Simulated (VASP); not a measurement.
Write the native input for VASP 6.6.1 that does the following.

```yaml
Task: single point
Functional: r2SCAN
Dispersion: rVV10
Potentials_or_basis: VASP PAW PBE potentials, release 64 (Na_pv, Cl)
Cutoff: 550 eV
k_mesh: 12 × 12 × 12
Occupations: gaussian, width 0.02 eV
Spin: no spin polarisation
Dipole_correction: no
Further_INCAR_settings: ALGO = Normal; EDIFF = 1e-06; NBANDS = 14
```

The system is NaCl.

```xyz
2
Lattice="0.0000 2.5177 2.5177 2.5177 0.0000 2.5177 2.5177 2.5177 0.0000" Properties=species:S:1:pos:R:3 pbc="T T T"
Na    0.0000    0.0000    0.0000
Cl    2.5177    2.5177    2.5177
```

The input as run:

POSCAR

```
NaCl
1.0
    0.0000000000      2.5177381577      2.5177381577
    2.5177381577      0.0000000000      2.5177381577
    2.5177381577      2.5177381577      0.0000000000
Na Cl
1 1
Direct
    0.0000000000      0.0000000000      0.0000000000
    0.5000000000      0.5000000000      0.5000000000
```

INCAR.step1

```
SYSTEM = NaCl
PREC = Accurate
ENCUT = 550
ISMEAR = 0
SIGMA = 0.02
LREAL = .FALSE.
LASPH = .TRUE.
NELM = 120
NBANDS = 14
GGA = PE
ALGO = Normal
EDIFF = 1E-5
LWAVE = .TRUE.
LCHARG = .FALSE.
GGA_COMPAT = .FALSE.
```

INCAR.step2

```
SYSTEM = NaCl
PREC = Accurate
ENCUT = 550
EDIFF = 1E-6
ISMEAR = 0
SIGMA = 0.02
LREAL = .FALSE.
LASPH = .TRUE.
NELM = 120
ALGO = Normal
ISIF = 2
LWAVE = .FALSE.
LCHARG = .FALSE.
METAGGA = R2SCAN
LMIXTAU = .TRUE.
LUSE_VDW = .TRUE.
IVDW_NL = 2
BPARAM = 11.95
CPARAM = 0.0093
NBANDS = 14
ISTART = 1
GGA_COMPAT = .FALSE.
```

KPOINTS

```
Automatic mesh
0
G
  12 12 12
  0 0 0
```

Potentials or basis: VASP PAW PBE potentials, release 64 (Na_pv, Cl).

Run with:

```bash
$ cat potpaw_PBE.64/Na_pv/POTCAR potpaw_PBE.64/Cl/POTCAR > POTCAR
$ cp INCAR.step1 INCAR
$ mpirun -np 1 vasp_std > vasp.out
$ cp INCAR.step2 INCAR
$ mpirun -np 1 vasp_std > vasp.out
```

Results of the run:

```yaml
Pressure: 17.7 GPa
Band_gap_on_the_k_mesh: 7.68 eV
```

Caveat: the cell stands under pressure; the PAW data sets were made with another functional, which shifts forces and pressure a little.

It took 2.4 min on 1 thread of Intel Xeon 8481C, with other jobs on the host, peak memory 0.27 GiB.
